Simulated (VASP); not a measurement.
Crystal: LaCdH3.

```
La H Cd
1.0
     4.01794    0.00000    0.00000
     0.00000    4.01794    0.00000
     0.00000    0.00000    4.01794
La H Cd
1 3 1
Direct
  0.00000 0.00000 0.00000
  0.50000 0.50000 0.00000
  0.00000 0.50000 0.50000
  0.50000 0.00000 0.50000
  0.50000 0.50000 0.50000
```

Base run:

```yaml
Program: VASP 6.6.1
Functional: PBEsol
Potentials_or_basis: VASP PAW PBE potentials, release 64 (La, H, Cd)
Cutoff: 500 eV
k_mesh: 5 × 5 × 5
Occupations: fermi-dirac, width 0.0648 eV
Spin: no spin polarisation
```

Its results: band gap on the k mesh zero (bands 13 and 14 overlap by 1.05 eV); pressure -1.4 GPa.

The run is repeated on the same cell with these changes: functional from PBEsol to r2SCAN; cutoff from 500 eV to 550 eV. What comes out?

Band gap on the k mesh zero (bands 13 and 14 overlap by 1.09 eV); pressure 1.5 GPa.

Caveats: the PAW data sets were made with another functional, which shifts forces and pressure a little; spin-orbit coupling is left out, which moves the levels of the heavy elements.

Wall time of the runs with 5 atoms in the input: PBEsol single point, 22 s; r2SCAN single point, 73 s. They ran on one MPI rank of Intel Xeon 8481C. Launch command: `mpirun -np 1 vasp_std > vasp.out`. This isn't a like-for-like benchmark. The hosts were shared with other jobs, which can slow a run.
